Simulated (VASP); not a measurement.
# Al14GeN16 (a cell with a defect) in VASP: further runs, part 2 of 2

VASP 6.6.1. Earlier steps stand in the parts before.

## 4. Single point, PBE

INCAR reads:

```
SYSTEM = Al14GeN16
PREC     = Accurate       ! precision mode
ENCUT    = 520            ! plane-wave cutoff, eV
EDIFF    = 1E-6           ! SCF threshold, eV
ISMEAR   = -1             ! smearing method
SIGMA    = 0.01           ! smearing width, eV
LREAL    = Auto         
LASPH    = .TRUE.         ! aspherical terms in the spheres
NELM     = 120            ! most SCF steps
ALGO     = Normal         ! electronic algorithm
ISIF     = 2              ! what is computed and relaxed
LWAVE    = .FALSE.        ! write WAVECAR
LCHARG   = .TRUE.         ! write CHGCAR
GGA      = PE             ! functional
LELF     = .TRUE.         ! ELF
LVHAR    = .TRUE.       
NELECT   = 138.0        
NBANDS   = 89             ! bands
GGA_COMPAT= .FALSE.
```

KPOINTS reads:

```
regular mesh
0
G
  1 1 1
  0 0 0
```

POSCAR reads:

```
Al14GeN16
1.0
    6.2595139300      0.0000000600      0.0000000000
   -3.1297570200      5.4208980500      0.0000000000
    0.0000000000      0.0000000000     10.0348065100
Ge N Al
1 16 14
Direct
    0.1994910207      0.3100652277      0.3907093770
    0.3349814608      0.1615700889      0.4924728738
    0.1511541527      0.3409761582      0.2121109159
    0.3408120318      0.1544131566      0.9343705821
    0.1671989156      0.3285507260      0.7531746619
    0.3516852092      0.6594960735      0.4241519750
    0.1465554759      0.8118055257      0.1810059814
    0.3421669209      0.6740394204      0.9472761623
    0.1700266144      0.8154076961      0.6887957424
    0.8351929053      0.1574609856      0.4286673585
    0.6695292515      0.3514127996      0.1881765232
    0.8231170712      0.1642344022      0.9479980496
    0.6797249779      0.3329044270      0.6899839068
    0.8445509480      0.6622588944      0.4432476098
    0.6685009132      0.8402482242      0.1882562457
    0.8303046732      0.6699209092      0.9343362018
    0.6697241587      0.8329073740      0.6853825226
    0.3371083516      0.1594256103      0.7365548098
    0.1703387920      0.3265512418      0.9561562538
    0.3312202709      0.6822369552      0.2276178417
    0.1748166002      0.8167956580      0.4961294465
    0.3400631889      0.6650571448      0.7549900432
    0.1654538223      0.8347253441      1.0019562400
    0.8108027382      0.1739796511      0.2348099087
    0.6802995014      0.3304330653      0.4983085618
    0.8310632015      0.1627853802      0.7551724084
    0.6582334250      0.3344231793      1.0066384429
    0.8353666594      0.6681586550      0.2420974433
    0.6784883663      0.8296798644      0.4923119340
    0.8379587748      0.6634577733      0.7456402864
    0.6704690637      0.8361346991      1.0002839606
```

Started as:

```
$ cat potpaw_PBE.64/Ge_d/POTCAR potpaw_PBE.64/N/POTCAR potpaw_PBE.64/Al/POTCAR > POTCAR
$ mpirun -np 1 vasp_gam > vasp.out
```

It took 79 s on 1 thread of Intel Xeon (Emerald Rapids), shared host; peak memory 0.42 GiB.

Results (log left out):

| Quantity | Value |
| --- | --- |
| Free energy | -201.9792 eV |
| Largest force | 1.160 eV/Å |

Forces on the atoms (eV/Å):
```
Ge  -0.902 -0.045  0.728
N   -0.035  0.084  0.103
N    0.069  0.008  0.314
N    0.042  0.005 -0.086
N    0.006  0.020 -0.182
N   -0.214  0.170  0.196
N    0.070  0.044 -0.012
N    0.022 -0.027 -0.046
N   -0.032 -0.005  0.008
N    0.304  0.114  0.004
N    0.272 -0.058 -0.207
N    0.091 -0.060 -0.064
N    0.056 -0.003 -0.052
N   -0.066  0.002 -0.080
N    0.010 -0.078  0.046
N    0.025 -0.017 -0.004
N    0.013 -0.004 -0.045
Al   0.018  0.013 -0.138
Al   0.050 -0.006 -0.102
Al   0.013 -0.062  0.063
Al  -0.105  0.089  0.032
Al  -0.009  0.012 -0.039
Al   0.036  0.015  0.000
Al   0.094 -0.021 -0.181
Al  -0.031  0.038 -0.080
Al   0.030 -0.006 -0.028
Al   0.080 -0.032 -0.066
Al   0.057 -0.089 -0.091
Al  -0.003 -0.036  0.000
Al   0.022 -0.017  0.007
Al   0.016 -0.050  0.001
```

Levels at points of the mesh, in eV from the Fermi level:
| k point | band 65 | band 66 | band 67 | band 68 | band 69 | band 70 | band 71 | band 72 | band 73 | band 74 |
| --- | --- | --- | --- | --- | --- | --- | --- | --- | --- | --- |
| (0.00, 0.00, 0.00) | -2.40 | -2.32 | -1.74 | -1.07 | -0.30 | 1.16 | 2.27 | 2.78 | 3.01 | 3.10 |

Caveat: the k points lie up to 1.16 Å⁻¹ apart, too coarse for converged energies, forces and pressures; the cell carries a net charge on a neutralising background, which shifts energy and pressure; the cell is charged against a uniform background, so pressure and absolute levels hang on convention.

## 5. Single point, PBE

INCAR reads:

```
PREC = Accurate
ENCUT = 520
EDIFF = 1E-6
ISMEAR = -1
SIGMA = 0.01
LREAL = Auto
LASPH = T
NELM = 120
ALGO = Normal
ISIF = 2
LWAVE = F
LCHARG = F
GGA = PE
NBANDS = 89
NELECT = 138.0
GGA_COMPAT = F
```

KPOINTS reads:

```
Automatic mesh
0
Gamma
  1 1 1
```

POSCAR reads:

```
Al14GeN16
1.0
    6.2595139313      0.0000000608      0.0000000000
   -3.1297570200      5.4208980485      0.0000000000
    0.0000000000      0.0000000000     10.0348065100
Ge N Al
1 16 14
Direct
    0.3305020637      0.1694117413      0.2568559734
    0.3440251052      0.1559065935      0.4355908894
    0.1695395243      0.3303744911      0.1812007995
    0.3406010257      0.1593515880      0.9433354612
    0.1663307333      0.3335957139      0.7565461399
    0.3443645606      0.6874218820      0.4343528869
    0.1614687741      0.8330503874      0.1893085491
    0.3393298483      0.6798243676      0.9455968779
    0.1677704022      0.8348284185      0.6887565600
    0.8125063847      0.1555581203      0.4343580255
    0.6668661904      0.3384544790      0.1893101965
    0.8201366562      0.1606266418      0.9456137889
    0.6650903730      0.3321450246      0.6887606885
    0.8335889316      0.6663303708      0.4446616517
    0.6691359239      0.8307747133      0.1896664579
    0.8334483054      0.6664915840      0.9373523526
    0.6659454929      0.8339819480      0.6902413394
    0.3344025733      0.1655141019      0.7490556339
    0.1673368285      0.3326229965      0.9679098985
    0.3357515135      0.6642440747      0.2540768670
    0.1737042877      0.8307922643      0.4930829896
    0.3348343804      0.6697076220      0.7482951165
    0.1676310663      0.8345591803      0.9979843303
    0.8356577999      0.1641612358      0.2540806049
    0.6691310030      0.3262161940      0.4930894846
    0.8302169072      0.1650871216      0.7483031917
    0.6653898867      0.3323191517      0.9979904110
    0.8312703892      0.6686566914      0.2529209677
    0.6615086979      0.8384128410      0.4920595548
    0.8327602095      0.6671588428      0.7416102739
    0.6659830331      0.8339662216      1.0003011727
```

Started as:

```
$ cat potpaw_PBE.64/Ge_d/POTCAR potpaw_PBE.64/N/POTCAR potpaw_PBE.64/Al/POTCAR > POTCAR
$ mpirun -np 1 vasp_gam > vasp.out
```

Run time: 86 s. Hardware: 1 thread of Intel Xeon 8481C, shared host; peak memory 0.41 GiB.

The run converged. Its results:

* Free energy: -202.5282 eV
* Largest force: 0.042 eV/Å

Forces on the atoms (eV/Å):
```
Ge  -0.002  0.002  0.042
N    0.001 -0.001 -0.036
N    0.002 -0.001  0.002
N   -0.001  0.000  0.000
N   -0.003  0.002 -0.003
N    0.003  0.004  0.006
N    0.000 -0.002 -0.002
N    0.001 -0.001  0.001
N    0.002  0.000 -0.001
N   -0.002 -0.005  0.005
N    0.002  0.002 -0.002
N    0.001 -0.001  0.000
N    0.002 -0.001 -0.001
N   -0.001  0.001  0.011
N   -0.001  0.001 -0.006
N   -0.002  0.001  0.005
N    0.000  0.000 -0.004
Al   0.000  0.001 -0.001
Al  -0.001  0.000 -0.007
Al   0.006  0.000 -0.010
Al  -0.004  0.009  0.006
Al   0.000 -0.002 -0.002
Al   0.003  0.000 -0.001
Al   0.004 -0.006 -0.011
Al  -0.010 -0.001  0.006
Al   0.002  0.002 -0.002
Al   0.001 -0.002 -0.001
Al   0.001 -0.001  0.001
Al   0.002 -0.002  0.007
Al   0.000 -0.001  0.001
Al  -0.004  0.002 -0.001
```

Levels at points of the mesh, in eV from the Fermi level:
| k point | band 66 | band 67 | band 68 | band 69 | band 70 | band 71 | band 72 | band 73 |
| --- | --- | --- | --- | --- | --- | --- | --- | --- |
| (0.00, 0.00, 0.00) | -2.47 | -2.11 | -0.69 | -0.32 | 0.99 | 2.00 | 2.52 | 2.54 |

Caveat: the k points lie up to 1.16 Å⁻¹ apart, too coarse for converged energies, forces and pressures; the cell carries a net charge on a neutralising background, which shifts energy and pressure; the cell is charged against a uniform background, so pressure and absolute levels hang on convention.
